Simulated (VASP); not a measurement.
# AlN (P2_1) in VASP: single point with PBEsol

Aim: the single point of AlN with PBEsol.

All numbers are computed with VASP 6.6.1; they aren't measurements. Logs are shortened: lines on timing, memory, paths and dates and some standing lists are left out, and cuts for length are marked.

### 1 The cell of the first run

It takes space group P2_1 (No. 4, monoclinic). Conventional cell: a = 3.114 Å, b = 4.983 Å, c = 3.114 Å, α = 90.00°, β = 120.00°, γ = 90.00°. Al (site symmetry 1) has 4 N at 1.87 to 1.93 Å within 2.5 Å. Within 2.5 Å of N (site symmetry 1) lie 4 Al at 1.87 to 1.93 Å.

### 2 Single point, PBEsol (atoms displaced along several vibrational modes)

Contents of INCAR:

```
PREC = Accurate
ENCUT = 520
EDIFF = 1E-7
ISMEAR = 0
SIGMA = 0.05
LREAL = F
LASPH = T
NELM = 60
ALGO = Normal
ISIF = 2
LWAVE = F
LCHARG = T
GGA = PS
LELF = T
LVHAR = T
NBANDS = 26
```

Contents of KPOINTS:

```
Automatic mesh
0
Gamma
  8 8 8
```

Contents of POSCAR:

```
AlN
1.0
   -3.1135599857      0.0000000000      0.0000000000
    0.0000000000      5.3928440876      0.0000000000
    1.5567799928     -2.6964220438     -4.9833504711
Al N
4 4
Direct
    1.0105515296      0.3301719348      0.9984922856
    0.5105515296      0.8301719348      0.9984922856
    0.2379407560      0.9183203507      0.4984922856
    0.7379407560      0.4183203507      0.4984922856
    0.7981527279      0.1363940141      0.6165054891
    0.2981527279      0.6363940141      0.6165054891
    0.0683527611      0.7301114750      0.1165054891
    0.5683527611      0.2301114750      0.1165054891
```

Potentials or basis: VASP PAW PBE potentials, release 64 (Al, N).

Command:

```bash
$ cat potpaw_PBE.64/Al/POTCAR potpaw_PBE.64/N/POTCAR > POTCAR
$ mpirun -np 1 vasp_std > vasp.out
```

OUTCAR:

```text
PREC = Accurate
   ENCUT = 520
   EDIFF = 1E-7
   ISMEAR = 0
   LREAL = F
   LASPH = T
   NELM = 60
   ISIF = 2
   GGA = PS

 ion  position               nearest neighbor table
   1  0.011  0.330  0.998-   8 1.87   8 1.88   5 1.90   7 1.93   3 3.03   4 3.03   3 3.09   4 3.09
                             4 3.10   3 3.10   2 3.11   2 3.11   2 3.11   2 3.11
   2  0.511  0.830  0.998-   7 1.87   7 1.88   6 1.90   8 1.93   4 3.03   3 3.03   4 3.09   3 3.09
                             3 3.10   4 3.10   1 3.11   1 3.11   1 3.11   1 3.11
   3  0.238  0.918  0.498-   5 1.87   5 1.88   7 1.90   6 1.93   1 3.03   2 3.03   1 3.09   2 3.09
                             2 3.10   1 3.10   4 3.11   4 3.11   4 3.11   4 3.11
   4  0.738  0.418  0.498-   6 1.87   6 1.88   8 1.90   5 1.93   2 3.03   1 3.03   2 3.09   1 3.09
                             1 3.10   2 3.10   3 3.11   3 3.11   3 3.11   3 3.11
   5  0.798  0.136  0.617-   3 1.87   3 1.88   1 1.90   4 1.93
   6  0.298  0.636  0.617-   4 1.87   4 1.88   2 1.90   3 1.93
   7  0.068  0.730  0.117-   2 1.87   2 1.88   3 1.90   1 1.93
   8  0.568  0.230  0.117-   1 1.87   1 1.88   4 1.90   2 1.93

  LATTYP: Found a body centered orthorhombic cell.
 ALAT       =     3.1135599857
 B/A-ratio  =     1.7320508076
 C/A-ratio  =     3.2010627667

  Lattice vectors:

 A1 = (  -1.5567799928,   2.6964220438,   4.9833504711)
 A2 = (   1.5567799929,  -2.6964220438,   4.9833504711)
 A3 = (   1.5567799928,   2.6964220438,  -4.9833504711)

Analysis of symmetry for initial positions (statically):
=====================================================================
 Subroutine PRICEL returns following result:

  LATTYP: Found a hexagonal cell.
 ALAT       =     3.1135599857
 C/A-ratio  =     1.6005313834

  Lattice vectors:

 A1 = (   3.1135599857,  -0.0000000000,   0.0000000000)
 A2 = (  -1.5567799929,  -2.6964220438,   0.0000000000)
 A3 = (  -0.0000000000,   0.0000000000,  -4.9833504711)

   2 primitive cells build up your supercell.

 Routine SETGRP: Setting up the symmetry group for a
 body centered orthorhombic supercell.

 Subroutine GETGRP returns: Found  2 space group operations
 (whereof  1 operations were pure point group operations)
 out of a pool of  8 trial point group operations.

The static configuration has the point symmetry C_1 .
 The point group associated with its full space group is C_2 .

Analysis of symmetry for dynamics (positions and initial velocities):
=====================================================================
 Subroutine PRICEL returns following result:

  LATTYP: Found a hexagonal cell.
 ALAT       =     3.1135599857
 C/A-ratio  =     1.6005313834

  Lattice vectors:

 A1 = (   3.1135599857,  -0.0000000000,   0.0000000000)
 A2 = (  -1.5567799929,  -2.6964220438,   0.0000000000)
 A3 = (  -0.0000000000,   0.0000000000,  -4.9833504711)

   2 primitive cells build up your supercell.

 Routine SETGRP: Setting up the symmetry group for a
 body centered orthorhombic supercell.

 Subroutine GETGRP returns: Found  2 space group operations
 (whereof  1 operations were pure point group operations)
 out of a pool of  8 trial point group operations.

The dynamic configuration has the point symmetry C_1 .
 The point group associated with its full space group is C_2 .

 Subroutine INISYM returns: Found  2 space group operations
 (whereof  1 operations are pure point group operations),
 and found     2 'primitive' translations

----------------------------------------------------------------------------------------

                                     Primitive cell

  volume of cell :      41.8376

  direct lattice vectors                    reciprocal lattice vectors
     3.113559986 -0.000000000  0.000000000     0.321175762 -0.185430912 -0.000000000
    -1.556779993 -2.696422044  0.000000000    -0.000000000 -0.370861825 -0.000000000
    -0.000000000  0.000000000 -4.983350471     0.000000000  0.000000000 -0.200668206

  length of vectors
     3.113559986  3.113559986  4.983350471     0.370861825  0.370861825  0.200668206

  position of ions in fractional coordinates (direct lattice)
     0.657768821  0.338148416  0.998492286
     0.342231179  0.661851584  0.498492286
     0.681958747  0.343717461  0.616505489
     0.318041253  0.656282539  0.116505489

  ion indices of the primitive-cell ions
   primitive index   ion index
                 1           1
                 2           4
                 3           5
                 4           7

----------------------------------------------------------------------------------------

 KPOINTS: Automatic mesh

Automatic generation of k-mesh.
 Grid dimensions read from file:
 generate k-points for:    8    8    8

 Generating k-lattice:

  Cartesian coordinates                     Fractional coordinates (reciprocal lattice)
    -0.040146970  0.000000000 -0.012541763     0.125000000  0.000000000  0.000000000
     0.000000000  0.023178864 -0.012541763     0.000000000  0.125000000  0.000000000
     0.000000000  0.000000000 -0.025083526     0.000000000  0.000000000  0.125000000

  Length of vectors
     0.042060374  0.026354422  0.025083526

  Shift w.r.t. Gamma in fractional coordinates (k-lattice)
     0.000000000  0.000000000  0.000000000

 Subroutine IBZKPT returns following result:
 ===========================================

 Found    150 irreducible k-points:

 Following reciprocal coordinates:
            Coordinates               Weight
  0.000000  0.000000  0.000000      1.000000
  0.125000  0.000000  0.000000      4.000000
  0.250000  0.000000  0.000000      4.000000
  0.375000  0.000000  0.000000      4.000000
  0.500000  0.000000  0.000000      2.000000
  0.000000  0.125000  0.000000      4.000000
[... 16 lines left out ...]
  0.125000 -0.250000 -0.125000      4.000000
  0.250000  0.250000  0.000000      4.000000
 [... further k-points ...]
   k-points           NKPTS =    150   k-points in BZ     NKDIM =    150   number of bands    NBANDS=     26
   number of dos      NEDOS =    301   number of ions     NIONS =      8
   total plane-waves  NPLWV =  46080
   dimension x,y,z NGX =    24 NGY =   40 NGZ =   48
   dimension x,y,z NGXF=    48 NGYF=   80 NGZF=   96
   ions per type =               4   4
   NGX,Y,Z   is equivalent  to a cutoff of  12.81, 12.33, 13.58 a.u.
   NGXF,Y,Z  is equivalent  to a cutoff of  25.63, 24.66, 27.16 a.u.
 SYSTEM =  unknown system
   PREC   = accura    normal or accurate (medium, high low for compatibility)
   ISTART =      0    job   : 0-new  1-cont  2-samecut
   ICHARG =      2    charge: 1-file 2-atom 10-const
   ISPIN  =      1    spin polarized calculation?
   LNONCOLLINEAR =      F non collinear calculations
   LSORBIT =      F    spin-orbit coupling
   LASPH  =      T    aspherical Exc in radial PAW
   ENCUT  =  520.0 eV  38.22 Ry    6.18 a.u.   5.79 10.03 10.93*2*pi/ulx,y,z
   NELM   =     60;   NELMIN=  2; NELMDL= -5     # of ELM steps
   EDIFF  = 0.1E-06   stopping-criterion for ELM
   LREAL  =      F    real-space projection
   EDIFFG = 0.1E-05   stopping-criterion for IOM
   NSW    =      0    number of steps for IOM
   IBRION =     -1    ionic relax: 0-MD 1-quasi-New 2-CG
   NFREE  =      0    steps in history (QN), initial steepest desc. (CG)
   ISIF   =      2    stress and relaxation
   ISYM   =      2    0-nonsym 1-usesym 2-fastsym
   POTIM  = 0.5000    time-step for ionic-motion
   TEBEG  =    0.0;   TEEND  =   0.0 temperature during run
   PSTRESS=    0.0 pullay stress
   NELECT =      32.0000    total number of electrons
   NUPDOWN=      -1.0000    fix difference up-down
   EMIN   =  10.00;   EMAX   =-10.00  energy-range for DOS
   EFERMI =   0.00;   METHOD = LEGACY
   ISMEAR =     0;   SIGMA  =   0.05  broadening in eV -4-tet -1-fermi 0-gaus
   EFERMI_NEDOS =   21; number of points for ismear=-14 and -15
   IALGO  =     38    algorithm
   IMIX   =      4    mixing-type and parameters
     AMIX     =   0.40;   BMIX     =  1.00
     AMIX_MAG =   1.60;   BMIX_MAG =  1.00
  volume/ion in A,a.u.               =      10.46        70.58
  Fermi-wavevector in a.u.,A,eV,Ry     =   1.188300  2.245561 19.212190  1.412056
  Thomas-Fermi vector in A             =   2.324432
   LORBIT       =      0    0 simple, 1 ext, 2 COOP (PROOUT), +10 PAW based schemes
   GGA     = PS    functional components
   LHFCALC =     F    Hartree Fock is set to
   AEXX    =    0.0000 exact exchange contribution
   IVDW    =     0    specifies the selected vdW correction
   LEPSILON=     F    determine dielectric tensor
   LRPA    =     F    only Hartree local field effects (RPA)
 non-spin polarized calculation
 Gauss-broadening in eV      SIGMA  =   0.05
  energy-cutoff  :      520.00
  volume of cell :       83.68
 maximum number of plane-waves:      2272
   NGX = 11   NGY = 21   NGZ = 21

 number of electron      31.9999999 magnetization

 Free energy of the ion-electron system (eV)
  ---------------------------------------------------
  ext. energy  EPLUGINS =         0.00000000
  ---------------------------------------------------
  free energy    TOTEN  =       -62.55838729 eV

  energy without entropy =      -62.55838729  energy(sigma->0) =      -62.55838729

 E-fermi :   6.2563     XC(G=0): -11.1004

 val. band max:        6.0619427525   @ k =   0.0000   0.0000   0.0000
 cond. band min:      10.1547831619   @ k =   0.0000   0.0000   0.0000
 fundamental gap:      4.0928404094
 Fermi energy:         6.2563251543

 k-point     1 :       0.0000    0.0000    0.0000
  band No.  band energies     occupation
      1      -9.1105      2.00000
      2      -6.9298      2.00000
      3      -6.7445      2.00000
      4      -6.7445      2.00000
      5       0.0020      2.00000
      6       0.4620      2.00000
[... 18 lines left out ...]
     25      17.2549      0.00000
     26      17.7977      0.00000
[... 644 lines left out ...]
      4      -6.4340      2.00000
      5       1.2256      2.00000
      6       1.2490      2.00000
[... 18 lines left out ...]
     25      16.9582      0.00000
     26      17.2881      0.00000

 [... further k-points ...]

------------------------ aborting loop because EDIFF is reached ----------------------------------------

  FORCE on cell =-STRESS in cart. coord.  units (eV):
  Direction    XX          YY          ZZ          XY          YZ          ZX
  --------------------------------------------------------------------------------------
  -------------------------------------------------------------------------------------
  Total        1.7170261     -1.4331959      0.0603002     -0.0300734      0.0000000      0.0000000
  in kB       32.8769064    -27.4422426      1.1546024     -0.5758336      0.0000000      0.0000000
  external PRESSURE =       2.1964221 kB  Pullay stress =       0.0000000 kB

 VOLUME and BASIS-vectors are now :
 -----------------------------------------------------------------------------
  energy-cutoff  :      520.00
  volume of cell :       83.68
      direct lattice vectors                 reciprocal lattice vectors
    -3.113559986  0.000000000  0.000000000    -0.321175762  0.000000000 -0.100334103
     0.000000000  5.392844088  0.000000000     0.000000000  0.185430912 -0.100334103
     1.556779993 -2.696422044 -4.983350471     0.000000000  0.000000000 -0.200668206

 POSITION                                       TOTAL-FORCE (eV/Angst)
 -----------------------------------------------------------------------------------
      1.52158     -0.91179     -4.97584         0.203190      0.516831      0.033489
     -0.03520      1.78463     -4.97584         0.203190      0.516831      0.033489
      0.03520      3.60821     -2.48416        -0.203190     -0.516831      0.033489
     -1.52158      0.91179     -2.48416        -0.203190     -0.516831      0.033489
     -1.52533     -0.92681     -3.07226        -0.088190      0.576720     -0.033489
      0.03145      1.76961     -3.07226        -0.088190      0.576720     -0.033489
     -0.03145      3.62323     -0.58059         0.088190     -0.576720     -0.033489
     -1.58823      0.92681     -0.58059         0.088190     -0.576720     -0.033489
 -----------------------------------------------------------------------------------
    total drift:                                0.000028     -0.000011      0.000933

  FREE ENERGIE OF THE ION-ELECTRON SYSTEM (eV)
  ---------------------------------------------------
  free  energy   TOTEN  =       -62.5583872934 eV

  energy  without entropy=      -62.5583872934  energy(sigma->0) =      -62.55838729
```

Run time: 1.8 min. Hardware: 1 thread of Intel Xeon 6975P-C (Granite Rapids), shared host; peak memory 0.36 GiB.

What came out:

* Free energy: -62.5584 eV
* Pressure: 0.2 GPa
* Largest force: 0.584 eV/Å
* Band gap on the k mesh: 4.09 eV

Forces on the atoms (eV/Å):
```
Al   0.203  0.517  0.033
Al   0.203  0.517  0.033
Al  -0.203 -0.517  0.033
Al  -0.203 -0.517  0.033
N   -0.088  0.577 -0.033
N   -0.088  0.577 -0.033
N    0.088 -0.577 -0.033
N    0.088 -0.577 -0.033
```

Levels at points of the mesh, in eV from the valence-band top:
```csv
k point,band 14,band 15,band 16,band 17,band 18,band 19
"(0.00, 0.00, 0.00)",-0.31,-0.16,0.00,4.09,5.26,5.26
"(0.50, 0.00, 0.00)",-2.01,-0.94,-0.94,6.08,6.08,7.13
"(0.00, 0.50, 0.00)",-0.72,-0.63,-0.63,5.94,5.94,7.26
"(0.50, 0.50, 0.00)",-1.31,-1.31,-0.67,5.07,5.07,5.58
"(0.50, 0.50, 0.50)",-1.37,-1.37,-0.69,5.15,5.15,5.57
"(0.00, 0.00, 0.50)",-0.65,-0.49,-0.49,5.45,5.72,6.34
```

Caveat: the cell differs from its parent crystal (atoms displaced along several vibrational modes); the stress differs along the axes, from -3 to 3 GPa; the PAW data sets were made with another functional, which shifts forces and pressure a little. A k mesh can miss the band edges.
